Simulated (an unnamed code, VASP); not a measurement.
# Two plane-wave programs on MgH2

Contents of INCAR:

```
SYSTEM = MgH2
PREC = Accurate ; ENCUT = 600
EDIFF = 1E-6 ; ISMEAR = -1
SIGMA = 0.05 ; LREAL = .FALSE.
LASPH = .TRUE. ; NELM = 60
ALGO = Normal ; ISIF = 3
LWAVE = .FALSE. ; LCHARG = .FALSE.
GGA = PE ; IBRION = 2
NSW = 100 ; EDIFFG = -0.005
```

The input KPOINTS:

```
Automatic mesh
0
G
  14 14 14
  0 0 0
```

File POSCAR:

```
MgH2
1.0
    0.0000000000      2.5553258337      2.5553258337
    2.5553258337      0.0000000000      2.5553258337
    2.5553258337      2.5553258337      0.0000000000
Mg H
1 2
Direct
    0.0000000000      0.0000000000      0.0000000000
    0.2500000000      0.2500000000      0.2500000000
    0.7500000000      0.7500000000      0.7500000000
```

Input for the unnamed code:

```yaml
crystal:
  lattice:
    - [0.0, 2.5553258337, 2.5553258337]
    - [2.5553258337, 0.0, 2.5553258337]
    - [2.5553258337, 2.5553258337, 0.0]
  atoms:
    - { symbol: Mg, position: [0.0, 0.0, 0.0] }
    - { symbol: H, position: [0.25, 0.25, 0.25] }
    - { symbol: H, position: [0.75, 0.75, 0.75] }
kpoints:
  mp_grid: { grid: [14, 14, 14] }
scf:
  occupations: { method: fermi_dirac, width: 0.05 }
hamiltonian:
  xc: pbe
  pseudopotentials: { kind: paw }
output:
  forces: true
  stress: true
relax:
  f_tol: 0.005
  max_steps: 80
  cell: {}
```

Alike in both runs: task relaxation of cell and atoms; functional PBE; k mesh 14 × 14 × 14; occupations fermi-dirac, width 0.05 eV; no spin polarisation.

```csv
,VASP,unnamed code
version,VASP 6.6.1,unnamed code
potentials or method,"VASP PAW PBE potentials, release 64 (Mg, H)","PAW with the unnamed code's default frozen-core files, scalar-relativistic"
plane-wave cutoff (eV),600,420
valence electrons in the cell,4,12
```

|  | VASP | unnamed code | unnamed code less VASP |
| --- | --- | --- | --- |
| relaxed volume (Å³/atom) | 8.94 | 8.97 | +0.029 |
| relaxed cell length with the largest relative difference (Å) | 3.360 | 3.364 | +0.0036 |

VASP's potentials hold 4 valence electrons a cell and the unnamed code's 12, so a difference there can come from the potentials and not from the codes.

Noted on VASP's run: the volume moved by over 15 %.

Run times:

- unnamed code: 5.5 s of wall time on 1 thread of an Intel Xeon 6975P-C (Granite Rapids), started by `dft run input.yaml --threads 1 --pin off --max-ram 4096MiB --backend cpu --events-out ev --progress --plain --runs-dir out`.

Each run was timed once on a host shared with other jobs, which can slow it. The unnamed code's time covers its whole relaxation, of 7 steps. The unnamed code was a development build. These times show the scale of the cost.
